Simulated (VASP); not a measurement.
Wanted: the native input for a VASP 6.6.1 run.

```
Task                   : single point
Functional             : PBEsol
Potentials or basis    : VASP PAW PBE potentials, release 64 (Te, Nb_sv)
Cutoff                 : 500 eV
k mesh                 : 8 × 8 × 7
Occupations            : fermi-dirac, width 0.05 eV
Spin                   : no spin polarisation
Dipole correction      : no
Further INCAR settings : ALGO = Normal; EDIFF = 1e-06; NBANDS = 16
```

The structure of NbTe lies in POSCAR:

```
NbTe
1.0
    3.7029743866      0.0000000000      0.0000000000
   -1.8514871933      3.2068698884      0.0000000000
    0.0000000000      0.0000000000      3.8419794400
Te Nb
1 1
Direct
    0.6666666667      0.3333333333      0.0000000000
    0.0000000000      0.0000000000      0.5000000000
```

These files were run (other wordings do the same):

INCAR

```
SYSTEM = NbTe
ALGO = Normal
EDIFF = 1E-6
ENCUT = 500
GGA = PS
GGA_COMPAT = .False.
ISIF = 2
ISMEAR = -1
LASPH = .True.
LCHARG = .False.
LREAL = .False.
LWAVE = .False.
NBANDS = 16
NELM = 120
PREC = Accurate
SIGMA = 0.05
```

KPOINTS

```
k-points
0
Gamma
  8 8 7
  0 0 0
```

Potentials or basis: VASP PAW PBE potentials, release 64 (Te, Nb_sv).

Launch:

```sh
$ cat potpaw_PBE.64/Te/POTCAR potpaw_PBE.64/Nb_sv/POTCAR > POTCAR
$ mpirun -np 1 vasp_std > vasp.out
```

It gave:

The pressure is -10.0 GPa and the band gap on the k mesh is zero (an odd number of electrons rules out a gap without spin polarisation).

Caveat: the stress differs along the axes, from -13 to -8 GPa; the PAW data sets were made with another functional, which shifts forces and pressure a little; spin-orbit coupling is left out, which moves the levels of the heavy elements; an odd number of electrons without spin polarisation forces a metal; a magnetic or distorted state may lie lower.

It took 27 s on 1 thread of Intel Xeon 8481C (shared host), peak memory 0.17 GiB.
